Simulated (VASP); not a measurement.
Wanted: the native input for a VASP 6.6.1 run.

| Property | Result |
| --- | --- |
| Task | single point |
| Functional | PBE |
| Potentials or basis | VASP PAW PBE potentials, release 64 (Sr_sv) |
| Cutoff | 520 eV |
| k mesh | 11 × 11 × 3 |
| Occupations | fermi-dirac, width 0.1 eV |
| Spin | no spin polarisation |
| Dipole correction | no |
| Further INCAR settings | ALGO = Normal; EDIFF = 1e-06; NBANDS = 28 |

The structure of Sr lies in POSCAR:

```
Sr
1.0
    4.2696563184      0.0000000000      0.0000000000
   -2.1348281592      3.6976308372      0.0000000000
    0.0000000000      0.0000000000     13.9730561010
Sr
4
Direct
    0.0000000000      0.0000000000      0.0000000000
    1.0000000000      1.0000000000      0.5000000000
    0.3333333333      0.6666666667      0.2500000000
    0.6666666667      0.3333333333      0.7500000000
```

This isn't the form of Sr at room conditions, which is fcc.

The input as run:

INCAR

```
SYSTEM = Sr
ALGO = Normal
EDIFF = 1E-6
ENCUT = 520
GGA = PE
ISIF = 2
ISMEAR = -1
LASPH = .True.
LCHARG = .True.
LELF = .True.
LREAL = .False.
LVHAR = .True.
LWAVE = .False.
NBANDS = 28
NELM = 60
PREC = Accurate
SIGMA = 0.1
```

KPOINTS

```
k-points
0
Gamma
  11 11 3
  0 0 0
```

Potentials or basis: VASP PAW PBE potentials, release 64 (Sr_sv).

The run is started by

```sh
$ cat potpaw_PBE.64/Sr_sv/POTCAR > POTCAR
$ mpirun -np 1 vasp_std > vasp.out
```

Results of the run:

| Property | Result |
| --- | --- |
| Pressure | 0.0 GPa |
| Band gap on the k mesh | zero (bands 20 and 21 overlap by 0.12 eV) |

It took 3.3 min on 1 thread of Oxide Virtual Turin-like Processor (shared host), peak memory 0.36 GiB.
